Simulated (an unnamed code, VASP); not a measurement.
**Two plane-wave programs on AlSi2N**

Contents of INCAR:

```
  ALGO = Normal
  EDIFF = 1E-6
  ENCUT = 600
  GGA = PE
  GGA_COMPAT = F
  ISIF = 2
  ISMEAR = 0
  LASPH = T
  LCHARG = T
  LELF = T
  LREAL = F
  LVHAR = T
  LWAVE = F
  NBANDS = 16
  NELM = 120
  PREC = Accurate
  SIGMA = 0.1
```

Contents of KPOINTS:

```
k-points
0
Gamma
  6 6 4
```

File POSCAR:

```
AlSi2N
1.0
    3.4937135024      0.0000000000      0.0000000000
   -1.7468567512      3.0256446467      0.0000000000
    0.0000000000      0.0000000000      5.8407071455
Al Si N
1 2 1
Direct
    0.3333333333      0.6666666667      0.9508868055
    0.6666666667      0.3333333333      0.5536057377
    0.3333333333      0.6666666667      0.3790300291
    0.6666666667      0.3333333333      0.8664774277
```

Input for the unnamed code:

```yaml
crystal:
  lattice:
    - [3.4937135024, 0.0, 0.0]
    - [-1.7468567512, 3.0256446467, 0.0]
    - [0.0, 0.0, 5.8407071455]
  atoms:
    - { symbol: Al, position: [0.3333333333, 0.6666666667, 0.9508868055] }
    - { symbol: Si, position: [0.6666666667, 0.3333333333, 0.5536057377] }
    - { symbol: Si, position: [0.3333333333, 0.6666666667, 0.3790300291] }
    - { symbol: "N", position: [0.6666666667, 0.3333333333, 0.8664774277] }
basis:
  ecutwfc: 420
kpoints:
  mp_grid: { grid: [6, 6, 4] }
hamiltonian:
  xc: pbe
scf:
  occupations: { method: gaussian, width: 0.1 }
  lower_state_search: "off"
output:
  forces: true
  stress: true
  eigenvalues: true
```

Alike in both runs: task single point; functional PBE; k mesh 6 × 6 × 4; occupations gaussian, width 0.1 eV; no spin polarisation.

|  | VASP | unnamed code |
| --- | --- | --- |
| version | VASP 6.6.1 | unnamed code |
| potentials or method | VASP PAW PBE potentials, release 64 (Al, Si, N) | scalar-relativistic, plane waves, PAW |
| plane-wave cutoff (eV) | 600 | 420 |
| valence electrons in the cell | 16 | 16 |

|  | VASP | unnamed code | unnamed code less VASP |
| --- | --- | --- | --- |
| gap on the k mesh at the Fermi level (eV) | none | none | - |
| pressure (GPa) | 0.0 | 0.1 | +0.15 |
| traceless stress, the component that is largest in VASP (GPa) | 0.11 | 0.12 | +0.017 |
| rms of the force components (eV/Å) | 0.042 | 0.048 | +0.0062 |

Atom by atom the forces differ by 0.006 eV/Å (rms over components). A gap of «none» marks a metal or a gap that the smearing closes.

Time and hardware:

- unnamed code: 4.8 s of wall time on 1 thread of an Intel Xeon at 2.5 GHz (Skylake/Cascade Lake), started by `dft run input.yaml --threads 1 --pin off --max-ram 2560MiB --backend cpu --events-out ev --progress --plain --runs-dir out`.

Each time is that of a single run on a shared host, so it is rough. A time includes anything else that the run computed. The unnamed code was a development build.
